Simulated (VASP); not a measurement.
Wanted: the native input for a VASP 6.6.1 run.

| Item | Value |
| --- | --- |
| Task | single point |
| Functional | PBE |
| Potentials or basis | VASP PAW PBE potentials, release 64 (Ti_sv, Al, N) |
| Cutoff | 520 eV |
| k mesh | 6 × 6 × 2 |
| Occupations | gaussian, width 0.1 eV |
| Spin | collinear spin |
| Starting moments | [1.0, 1.0, 1.0, 0.0, 0.0, 0.0, 0.0, 0.0] μB |
| Dipole correction | no |
| Further INCAR settings | ALGO = Normal; EDIFF = 1e-06; NBANDS = 44 |

The structure of Ti3AlN4 lies in POSCAR:

```
Ti3AlN4
1.0
    2.9736551000      0.0000000000      0.0000000000
    0.0000000000      2.9736551000      0.0000000000
    0.0000000000      0.0000000000      8.4631224000
Ti Al N
3 1 4
Direct
    0.0000000000      0.0000000000      0.0000000000
    0.5000000000      0.5000000000      0.2427080000
    0.5000000000      0.5000000000      0.7572920000
    0.0000000000      0.0000000000      0.5000000000
    0.0000000000      0.0000000000      0.2596180000
    0.5000000000      0.5000000000      0.5000000000
    0.0000000000      0.0000000000      0.7403820000
    0.5000000000      0.5000000000      0.0000000000
```

These files were run (other wordings do the same):

INCAR

```
PREC     = Accurate       # precision mode
ENCUT    = 520            # plane-wave cutoff, eV
EDIFF    = 1E-6           # SCF threshold, eV
ISMEAR   = 0              # smearing method
SIGMA    = 0.1            # smearing width, eV
LREAL    = False          # projectors in reciprocal space
LASPH    = True           # aspherical terms in the spheres
NELM     = 150            # most SCF steps
ALGO     = Normal         # electronic algorithm
ISIF     = 2              # what is computed and relaxed
LWAVE    = False          # write WAVECAR
LCHARG   = False          # write CHGCAR
ISPIN    = 2              # spin polarisation
MAGMOM   = 1 1 1 0 0 0 0 0 # initial moments
LORBIT   = 11             # projections on sites
LMAXMIX  = 4              # l up to which the mixer works
GGA      = PE             # functional
NBANDS   = 44             # bands
```

KPOINTS

```
regular mesh
0
Gamma
  6 6 2
```

Potentials or basis: VASP PAW PBE potentials, release 64 (Ti_sv, Al, N).

The run is started by

```bash
$ cat potpaw_PBE.64/Ti_sv/POTCAR potpaw_PBE.64/Al/POTCAR potpaw_PBE.64/N/POTCAR > POTCAR
$ mpirun -np 1 vasp_std > vasp.out
```

It gave:

| Quantity | Value |
| --- | --- |
| Pressure | 0.4 GPa |
| Largest force | 0.053 eV/Å |
| Net moment | 0.00 μB per cell |
| Valence electrons inside the program's atomic spheres | Ti 10.43, 10.39 (each value once); Al 0.66; N 3.77, 3.76, 3.78 (each value once) |

Caveat: the k points lie up to 0.37 Å⁻¹ apart.

Run time: 2.1 min on 1 thread of Oxide Virtual Turin-like Processor, on a shared host, peak memory 0.23 GiB.
